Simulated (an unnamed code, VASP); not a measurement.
**One calculation of MgO, two programs**

```
CELL_PARAMETERS angstrom
3.35398 0.00000 0.00000
-1.67699 2.90463 0.00000
0.00000 0.00000 5.13505
ATOMIC_POSITIONS crystal
Mg 0.33333 0.66667 0.99088
Mg 0.66667 0.33333 0.49088
O 0.33333 0.66667 0.38412
O 0.66667 0.33333 0.88412
```

Change from the starting cell: hydrostatic strain +2.0%.

Alike in both runs: task single point; functional HSE06; k mesh 6 × 6 × 4; no spin polarisation.

```csv
,VASP,unnamed code
version,VASP 6.6.1,unnamed code
potentials or method,"VASP PAW PBE potentials, release 64 (Mg, O)","plane waves, PAW"
plane-wave cutoff (eV),520,420
occupations,"gaussian, width 0.01 eV",fixed
valence electrons in the cell,16,32
```

```csv
,VASP,unnamed code,unnamed code less VASP
gap on the k mesh at the Fermi level (eV),4.79,4.82,+0.031
pressure (GPa),-6.8,-6.7,+0.16
"traceless stress, the component that is largest in VASP (GPa)",1.06,1.03,-0.030
rms of the force components (eV/Å),0.003,0.003,+0.0006
```

Atom by atom the forces differ by 0.001 eV/Å (rms over components). VASP's potentials hold 16 valence electrons a cell and the unnamed code's 32, so a difference there can come from the potentials and not from the codes. The unnamed code's warnings: stress exchange threshold loose, stress scf threshold loose.

Cost of the runs:

- unnamed code: 11 s of wall time on 1 NVIDIA H100 GPU, with 2 threads of an AMD EPYC 7R13 (Zen 3).

Each time is that of a single run on a shared host, so it is rough. A time includes anything else that the run computed. The unnamed code was a development build.
